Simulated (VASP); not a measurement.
MgSe: single point with PBE

Crystal: MgSe.

```
CELL_PARAMETERS angstrom
0.00000 2.72550 2.72550
2.72550 0.00000 2.72550
2.72550 2.72550 0.00000
ATOMIC_POSITIONS crystal
Mg 0.00000 0.00000 0.00000
Se 0.50000 0.50000 0.50000
```

```yaml
Program: VASP 6.6.1
Task: single point
Functional: PBE
Potentials_or_basis: VASP PAW PBE potentials, release 64 (Mg, Se)
Cutoff: 600 eV
k_mesh: 12 × 12 × 12
Occupations: gaussian, width 0.05 eV
Spin: no spin polarisation
```

```yaml
Pressure: 1.9 GPa
Band_gap_on_the_k_mesh: 1.80 eV (least direct gap 2.60 eV)
```

Levels at points of the mesh, in eV from the valence-band top:
| k point | band 2 | band 3 | band 4 | band 5 | band 6 | band 7 |
| --- | --- | --- | --- | --- | --- | --- |
| (0.00, 0.00, 0.00) | 0.00 | 0.00 | 0.00 | 2.60 | 7.41 | 7.41 |
| (0.50, 0.00, 0.00) | -4.95 | -0.58 | -0.58 | 3.83 | 6.10 | 6.10 |
| (0.50, 0.50, 0.00) | -4.27 | -1.79 | -1.79 | 1.80 | 3.96 | 11.75 |

Run time: 46 s on 1 thread of Intel Xeon 8259CL, with other jobs on the host, peak memory 0.2 GiB.

A k mesh can miss the band edges.
